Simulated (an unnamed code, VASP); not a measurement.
**SnS2: VASP beside the unnamed code**

```
Sn S
1.0
     3.72779    0.00000    0.00000
    -1.86390    3.22836    0.00000
     0.00000    0.00000    6.01118
Sn S
1 2
Direct
  0.00000 0.00000 0.00000
  0.33333 0.66667 0.25000
  0.66667 0.33333 0.75000
```

Alike in both runs: task single point; functional PBEsol; k mesh 6 × 6 × 4; no spin polarisation.

```csv
,VASP,unnamed code
version,VASP 6.6.1,unnamed code
potentials or method,"VASP PAW PBE potentials, release 64 (Sn_d, S), cutoff 500 eV","plane waves, PAW"
occupations,"gaussian, width 0.01 eV",fixed
valence electrons in the cell,26,26
```

```tsv
	VASP	unnamed code	unnamed code less VASP
pressure (GPa)	-4.1	-4.1	+0.03
traceless stress, the component that is largest in VASP (GPa)	0.38	0.36	-0.018
```

VASP's potentials were made for PBE, not for PBEsol.
